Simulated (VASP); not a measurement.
# N (R-3m) in VASP: settings compared, part 2 of 2

VASP 6.6.1. Earlier steps stand in the parts before.

### 3 Electric field gradients, PBE (equal xy, yz and zx shear strains of +1.5 %)

INCAR

```
PREC     = Accurate       # precision mode
ENCUT    = 520            # plane-wave cutoff, eV
EDIFF    = 1E-8           # SCF threshold, eV
ISMEAR   = -1             # smearing method
SIGMA    = 0.05           # smearing width, eV
LREAL    = False          # projectors in reciprocal space
LASPH    = True           # aspherical terms in the spheres
NELM     = 60             # most SCF steps
ALGO     = Normal         # electronic algorithm
ISIF     = 2              # what is computed and relaxed
LWAVE    = False          # write WAVECAR
LCHARG   = False          # write CHGCAR
GGA      = PE             # functional
LEFG     = True         
NBANDS   = 8              # bands
```

KPOINTS

```
Automatic mesh
0
Gamma
  16 16 16
```

POSCAR

```
N
1.0
   -1.2002580820      1.2185361238      1.2185361238
    1.2185361238     -1.2002580820      1.2185361238
    1.2185361238      1.2185361238     -1.2002580820
N
1
Direct
    0.0000000000      0.0000000000      0.0000000000
```

Potentials or basis: VASP PAW PBE potentials, release 64 (N).

Run with:

```console
$ cat potpaw_PBE.64/N/POTCAR > POTCAR
$ mpirun -np 1 vasp_std > vasp.out
```

OUTCAR:

```text
PREC = Accurate
   ENCUT = 520
   EDIFF = 1E-8
   ISMEAR = -1
   LREAL = False
   LASPH = True
   NELM = 60
   ISIF = 2
   GGA = PE

 ion  position               nearest neighbor table
   1  0.000  0.000  0.000-

  LATTYP: Found a trigonal (rhomboedric) cell.
 ALAT       =     2.1000666736
 COS(alpha) =    -0.3265745861

  Lattice vectors:

 A1 = (  -1.2002580820,   1.2185361238,   1.2185361238)
[... 469 lines left out ...]
 -----------------------------------------------------------------------------------
    total drift:                                0.000000      0.000000     -0.000000

  FREE ENERGIE OF THE ION-ELECTRON SYSTEM (eV)
  ---------------------------------------------------
  free  energy   TOTEN  =        -4.0691519854 eV

  energy  without entropy=       -4.0651532637  energy(sigma->0) =       -4.06715262

 Electric field gradients (V/A^2)
---------------------------------------------------------------------
 ion       V_xx      V_yy      V_zz      V_xy      V_xz      V_yz
---------------------------------------------------------------------
   1       0.000    -0.000     0.000    -1.603    -1.603    -1.603
---------------------------------------------------------------------

 Electric field gradients after diagonalization (V/A^2)
 (convention: |V_zz| > |V_xx| > |V_yy|)
----------------------------------------------------------------------
 ion       V_xx      V_yy      V_zz     asymmetry (V_yy - V_xx)/ V_zz
----------------------------------------------------------------------
   1       1.603     1.603    -3.206       0.000
----------------------------------------------------------------------

           NMR quadrupolar parameters

 Cq : quadrupolar parameter    Cq=e*Q*V_zz/h
 eta: asymmetry parameters     (V_yy - V_xx)/ V_zz
 Q  : nuclear electric quadrupole moment in mb (millibarn)
----------------------------------------------------------------------
 ion       Cq(MHz)       eta       Q (mb)
----------------------------------------------------------------------
   1      -0.008       0.000       1.000
----------------------------------------------------------------------
```

OSZICAR:

```text
N       E                     dE             d eps       ncg     rms          rms(c)
DAV:   1    -0.765927198775E-01   -0.76593E-01   -0.25924E+03  7544   0.541E+02
DAV:   2    -0.405128410642E+01   -0.39747E+01   -0.37519E+01  8400   0.676E+01
DAV:   3    -0.406747705328E+01   -0.16193E-01   -0.16171E-01  8168   0.380E+00
DAV:   4    -0.406748025648E+01   -0.32032E-05   -0.32032E-05  9064   0.510E-02
DAV:   5    -0.406748025717E+01   -0.69144E-09   -0.39876E-09  8264   0.397E-04    0.100E+00
DAV:   6    -0.406792916122E+01   -0.44890E-03   -0.29161E-03  7688   0.397E-01    0.573E-01
DAV:   7    -0.406903597323E+01   -0.11068E-02   -0.26972E-03  7832   0.379E-01    0.968E-02
DAV:   8    -0.406915229720E+01   -0.11632E-03   -0.13027E-04  7736   0.109E-01    0.917E-03
DAV:   9    -0.406915237507E+01   -0.77868E-07   -0.85568E-07  7696   0.977E-03    0.504E-03
DAV:  10    -0.406915203722E+01    0.33785E-06   -0.11994E-07  8216   0.353E-03    0.366E-04
DAV:  11    -0.406915199382E+01    0.43401E-07   -0.40013E-09  4904   0.488E-04    0.967E-05
DAV:  12    -0.406915198540E+01    0.84124E-08   -0.20645E-10  3576   0.152E-04
   1 F= -.40691520E+01 E0= -.40671526E+01  d E =-.399872E-02
```

It took 17 s on 1 thread of Intel Xeon 8259CL, shared host; peak memory 0.12 GiB.

What came out:

- Free energy: -4.0692 eV
- Pressure: -0.3 GPa
- Band gap on the k mesh: zero (an odd number of electrons rules out a gap without spin polarisation)
- Largest electric field gradient by atom: N -3.2 V/Å²

Electric field gradients, principal values (V/Å²):
```csv
atom,least,middle,greatest (by size)
1 N,1.603,1.603,-3.206
```

Caveat: the cell differs from its parent crystal (equal xy, yz and zx shear strains of +1.5 %); without QUAD_EFG the Cq values of the log hold for a quadrupole moment of 1 mb, not for the nuclei.

### 4 Electric field gradients, PBE+D4

INCAR

```
SYSTEM = N
  PREC = Accurate
  ENCUT = 520
  EDIFF = 1E-8
  ISMEAR = -1
  SIGMA = 0.05
  LREAL = .False.
  LASPH = .True.
  NELM = 80
  ALGO = Normal
  ISIF = 2
  LWAVE = .False.
  LCHARG = .False.
  GGA = PE
  IVDW = 13
  LEFG = .True.
  NBANDS = 8
```

KPOINTS

```
Automatic mesh
0
Gamma
  16 16 16
  0 0 0
```

POSCAR is that of step 3.

Potentials or basis: VASP PAW PBE potentials, release 64 (N).

Run with:

```console
$ cat potpaw_PBE.64/N/POTCAR > POTCAR
$ mpirun -np 1 vasp_std > vasp.out
```

OUTCAR:

```text
SYSTEM = N
   PREC = Accurate
   ENCUT = 520
   EDIFF = 1E-8
   ISMEAR = -1
   LREAL = .False.
   LASPH = .True.
   NELM = 80
   ISIF = 2
   GGA = PE
   IVDW = 13

 ion  position               nearest neighbor table
   1  0.000  0.000  0.000-

  LATTYP: Found a trigonal (rhomboedric) cell.
 ALAT       =     2.1000666736
 COS(alpha) =    -0.3265745861

  Lattice vectors:

 A1 = (  -1.2002580820,   1.2185361238,   1.2185361238)
 A2 = (   1.2185361238,  -1.2002580820,   1.2185361238)
 A3 = (   1.2185361238,   1.2185361238,  -1.2002580820)

Analysis of symmetry for initial positions (statically):
=====================================================================
 Subroutine PRICEL returns:
 Original cell was already a primitive cell.

 Routine SETGRP: Setting up the symmetry group for a
[... 449 lines left out ...]
  in kB       4.24368     4.24368     4.24368    12.28081    12.28081    12.28081
  external pressure =        4.24 kB  Pullay stress =        0.00 kB

 VOLUME and BASIS-vectors are now :
 -----------------------------------------------------------------------------
  energy-cutoff  :      520.00
  volume of cell :        7.24
      direct lattice vectors                 reciprocal lattice vectors
    -1.200258082  1.218536124  1.218536124    -0.006109790  0.407319346  0.407319346
     1.218536124 -1.200258082  1.218536124     0.407319346 -0.006109790  0.407319346
     1.218536124  1.218536124 -1.200258082     0.407319346  0.407319346 -0.006109790

 POSITION                                       TOTAL-FORCE (eV/Angst)
 -----------------------------------------------------------------------------------
      0.00000      0.00000      0.00000         0.000000      0.000000      0.000000
 -----------------------------------------------------------------------------------
    total drift:                                0.000000      0.000000     -0.000000

  FREE ENERGIE OF THE ION-ELECTRON SYSTEM (eV)
  ---------------------------------------------------
  free  energy   TOTEN  =        -4.2321228135 eV

  energy  without entropy=       -4.2281240918  energy(sigma->0) =       -4.23012345

 Electric field gradients (V/A^2)
---------------------------------------------------------------------
 ion       V_xx      V_yy      V_zz      V_xy      V_xz      V_yz
---------------------------------------------------------------------
   1       0.000    -0.000     0.000    -1.603    -1.603    -1.603
---------------------------------------------------------------------

 Electric field gradients after diagonalization (V/A^2)
 (convention: |V_zz| > |V_xx| > |V_yy|)
----------------------------------------------------------------------
 ion       V_xx      V_yy      V_zz     asymmetry (V_yy - V_xx)/ V_zz
----------------------------------------------------------------------
   1       1.603     1.603    -3.206       0.000
----------------------------------------------------------------------

           NMR quadrupolar parameters

 Cq : quadrupolar parameter    Cq=e*Q*V_zz/h
 eta: asymmetry parameters     (V_yy - V_xx)/ V_zz
 Q  : nuclear electric quadrupole moment in mb (millibarn)
----------------------------------------------------------------------
 ion       Cq(MHz)       eta       Q (mb)
----------------------------------------------------------------------
   1      -0.008       0.000       1.000
----------------------------------------------------------------------
```

Wall time 16 s (1 thread of Intel Xeon 8259CL, shared host); peak memory 0.12 GiB.

Results:

```
Free energy                             : -4.2321 eV
Pressure                                : 0.4 GPa
Band gap on the k mesh                  : zero (an odd number of electrons rules out a gap without spin polarisation)
Largest electric field gradient by atom : N -3.2 V/Å²
Dispersion energy per atom              : -0.163 eV
```

Electric field gradients, principal values (V/Å²):
| atom | least | middle | greatest (by size) |
| --- | --- | --- | --- |
| 1 N | 1.603 | 1.603 | -3.206 |

Caveat: without QUAD_EFG the Cq values of the log hold for a quadrupole moment of 1 mb, not for the nuclei.

### 5 Summary

| level | cell | gap on the mesh (eV) | pressure (GPa) |
| --- | --- | --- | --- |
| PBE | a = 2.139 Å, angles 110.5°, 1 atom | none | 0.0 |
| PBE | a = 2.100 Å, angles 109.1°, 1 atom | none | -0.3 |
| PBE+D4 | a = 2.100 Å, angles 109.1°, 1 atom | none | 0.4 |

Alike in all rows: task electric field gradients; potentials or basis VASP PAW PBE potentials, release 64 (N); no spin polarisation; k mesh 16 × 16 × 16; cutoff (eV) 520; smearing fermi-dirac 0.05 eV.

Total energies depend on the potentials used, so only differences within one code and one set of settings carry meaning.
